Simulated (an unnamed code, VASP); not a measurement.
## AlN: VASP beside the unnamed code

Contents of INCAR:

```
SYSTEM = AlN
ALGO = Normal
EDIFF = 1E-6
ENCUT = 520
ISIF = 2
ISMEAR = 0
LASPH = .True.
LCHARG = .True.
LELF = .True.
LREAL = .False.
LVHAR = .True.
LWAVE = .False.
NBANDS = 26
NELM = 60
PREC = Accurate
SIGMA = 0.05
```

File KPOINTS:

```
k-points
0
Gamma
  8 8 3
  0 0 0
```

POSCAR

```
AlN
1.0
   -3.0886152975      0.0000000000      0.0000000000
   -1.5443076488     -2.6748193102      0.0000000000
   -0.2573846081     -0.4458032184      9.8871685333
Al N
4 4
Direct
    0.3333333333      0.1825815819      0.9045105086
    0.3333333333      0.2659149152      0.4045105086
    0.6666666667      0.6409149152      0.1545105086
    0.6666666667      0.5575815819      0.6545105086
    0.3333333333      0.3174184181      0.0954894914
    0.3333333333      0.2340850848      0.5954894914
    0.6666666667      0.6090850848      0.3454894914
    0.6666666667      0.5257517514      0.8454894914
```

Input for the unnamed code:

```yaml
crystal:
  lattice:
    - [-3.0886152975, 0.0, 0.0]
    - [-1.5443076488, -2.6748193102, 0.0]
    - [-0.2573846081, -0.4458032184, 9.8871685333]
  atoms:
    - { symbol: Al, position: [0.3333333333, 0.1825815819, 0.9045105086] }
    - { symbol: Al, position: [0.3333333333, 0.2659149152, 0.4045105086] }
    - { symbol: Al, position: [0.6666666667, 0.6409149152, 0.1545105086] }
    - { symbol: Al, position: [0.6666666667, 0.5575815819, 0.6545105086] }
    - { symbol: "N", position: [0.3333333333, 0.3174184181, 0.0954894914] }
    - { symbol: "N", position: [0.3333333333, 0.2340850848, 0.5954894914] }
    - { symbol: "N", position: [0.6666666667, 0.6090850848, 0.3454894914] }
    - { symbol: "N", position: [0.6666666667, 0.5257517514, 0.8454894914] }
basis:
  ecutwfc: 520.0
kpoints:
  mp_grid: { grid: [8, 8, 3] }
hamiltonian:
  xc: lda
  pseudopotentials: { kind: paw, paw: { folder: soft_1 } }
scf:
  occupations: { method: gaussian, width: 0.05 }
output:
  forces: true
  stress: true
  eigenvalues: true
```

Alike in both runs: task single point; functional LDA; k mesh 8 × 8 × 3; occupations gaussian, width 0.05 eV; no spin polarisation.

|  | VASP | unnamed code |
| --- | --- | --- |
| version | VASP 6.6.1 | unnamed code |
| potentials or method | VASP PAW LDA potentials, release 64 (Al, N) | scalar-relativistic, plane waves, PAW |
| plane-wave cutoff (eV) | 520 | 520 |
| valence electrons in the cell | 32 | 32 |

The unnamed code gave:

* gap on the k mesh at the Fermi level (eV): 4.09
* least direct gap on the mesh (eV): 4.09
* pressure (GPa): -0.5
* traceless stress, the component that is largest in VASP (GPa): 4.25
* rms of the force components (eV/Å): 0.298

Question: Which values does VASP return?

Answer: gap on the k mesh at the Fermi level (eV): 4.10; least direct gap on the mesh (eV): 4.10; pressure (GPa): 0.1; traceless stress, the component that is largest in VASP (GPa): 4.25; rms of the force components (eV/Å): 0.298.

The unnamed code warns that its potentials were made for another functional, while VASP's fit it. LDA's correlation is that of Perdew and Zunger in VASP and of Perdew and Wang (1992) in the unnamed code. Atom by atom the forces differ by 0.003 eV/Å (rms over components).

Time and hardware:

- unnamed code: 18 s of wall time on 2 threads of an Arm Neoverse N1, started by `dft run input.yaml --threads 2 --pin off --max-ram 4096MiB --backend cpu --events-out ev --progress --plain --runs-dir out`.

Each run was timed once on a shared host, so it is rough. A run may also have computed things that aren't shown. The unnamed code was a development build. These times show the scale of the cost.
